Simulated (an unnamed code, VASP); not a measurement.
**ZnGe3: VASP beside the unnamed code**

File INCAR:

```
SYSTEM = ZnGe3
  PREC = Accurate
  ENCUT = 520
  EDIFF = 1E-7
  ISMEAR = 0
  SIGMA = 0.1
  LREAL = .FALSE.
  LASPH = .TRUE.
  NELM = 100
  ALGO = Normal
  ISIF = 2
  LWAVE = .FALSE.
  LCHARG = .FALSE.
  GGA = PE
  NBANDS = 35
```

KPOINTS

```
regular mesh
0
G
  4 4 4
  0 0 0
```

Contents of POSCAR:

```
ZnGe3
1.0
    4.2891900000      0.0237800000     -0.0311000000
    0.0237800000      4.2856000000     -0.0045300000
   -0.0311000000     -0.0045300000      4.3099900000
Zn Ge
1 3
Direct
    0.0044300000      0.0009700000      0.0081800000
    0.9925558401      0.4907430605      0.5057752813
    0.4958000000      0.9970100000      0.5061200000
    0.5068700000      0.5053100000      0.0008500000
```

Input for the unnamed code:

```yaml
crystal:
  lattice:
    - [4.28919, 0.02378, -0.0311]
    - [0.02378, 4.2856, -0.00453]
    - [-0.0311, -0.00453, 4.30999]
  atoms:
    - { symbol: Zn, position: [0.00443, 0.00097, 0.00818] }
    - { symbol: Ge, position: [0.9925558400931028, 0.4907430605158701, 0.505775281286275] }
    - { symbol: Ge, position: [0.4958, 0.99701, 0.50612] }
    - { symbol: Ge, position: [0.50687, 0.50531, 0.00085] }
basis:
  ecutwfc: 540.0
  xc_grid: 2
kpoints:
  mp_grid:
    grid: [4, 4, 4]
scf:
  convergence:
    dr2_threshold: 1.0e-09
  occupations:
    method: gaussian
    width: 0.1
output:
  forces: true
  stress: true
```

Alike in both runs: task single point; functional PBE; k mesh 4 × 4 × 4; occupations gaussian, width 0.1 eV; no spin polarisation.

|  | VASP | unnamed code |
| --- | --- | --- |
| version | VASP 6.6.1 | unnamed code |
| potentials or method | VASP PAW PBE potentials, release 64 (Zn, Ge_d), cutoff 520 eV | plane waves, PAW |
| valence electrons in the cell | 54 | 54 |

```tsv
	VASP	unnamed code	unnamed code less VASP
pressure (GPa)	-4.1	-4.1	-0.02
traceless stress, the component that is largest in VASP (GPa)	0.58	0.58	-0.002
rms of the force components (eV/Å)	0.014	0.014	0.0000
```

Atom by atom the forces differ by 0.001 eV/Å (rms over components). The functional is the same, so the differences come from potentials, cutoffs and numerics. The unnamed code's warnings: stress scf threshold loose.

The k mesh is coarse, so the values compare programs but aren't converged.
